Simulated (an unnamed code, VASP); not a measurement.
# Two plane-wave programs on Si16Au

```
Si Au
1.0
     0.00000    5.43000    5.43000
     5.43000    0.00000    5.43000
     5.43000    5.43000    0.00000
Si Au
16 1
Direct
  0.01889 0.00189 0.97703
  0.13055 0.11152 0.12736
  0.01620 0.96900 0.49862
  0.16106 0.11655 0.60543
  0.98506 0.48437 0.04547
  0.13069 0.63019 0.12681
  0.01610 0.51644 0.49816
  0.10872 0.60845 0.67410
  0.50216 0.00189 0.97705
  0.64590 0.14580 0.06239
  0.52232 0.02256 0.43281
  0.61695 0.11656 0.60544
  0.50229 0.51887 0.97652
  0.61227 0.63019 0.12682
  0.46929 0.51644 0.49817
  0.61675 0.66137 0.60511
  0.81830 0.31814 0.54524
```

Alike in both runs: functional PBEsol; k mesh 2 × 2 × 2; occupations fermi-dirac, width 0.02 eV; collinear spin.

The unnamed code relaxed the structure, and its values are those at the end. VASP's run is a single point on that final structure, the one shown.

```csv
,VASP,unnamed code
version,VASP 6.6.1,unnamed code
potentials or method,"VASP PAW PBE potentials, release 64 (Si, Au)","scalar-relativistic, plane waves, PAW"
plane-wave cutoff (eV),520,420
valence electrons in the cell,75,83
```

The unnamed code gave:

| Item | Value |
| --- | --- |
| rms of the force components (eV/Å) | 0.014 |
| net moment per atom (μB) | 0.00 |

Which values does VASP return?

rms of the force components (eV/Å): 0.016; net moment per atom (μB): 0.00.

VASP's potentials were made for PBE, not for PBEsol, and the unnamed code warns of the same on its side. With one functional, cell and mesh, what is left measures potentials, basis and numerics. VASP's potentials hold 75 valence electrons a cell and the unnamed code's 83, so a difference there can come from the potentials and not from the codes. The unnamed code's warnings: seeded moment not kept.

The k mesh is coarse, so the values compare programs but aren't converged. Neither program's run includes spin-orbit coupling.

How long it took:

|  | unnamed code | VASP |
| --- | --- | --- |
| wall time | 111 s | not given |
| run on | 2 threads | 1 core |
| processor | Arm Neoverse V1 | Intel Xeon 8259CL |
| launch command | `dft run input.yaml --threads 2 --pin off --max-ram 5120MiB --backend cpu --events-out ev --progress --plain --runs-dir out` | `mpirun -np 1 vasp_std > vasp.out` |

Each time is that of a single run on a shared host, so it is rough. The unnamed code's time covers its whole relaxation, of 10 steps. The unnamed code was a development build.
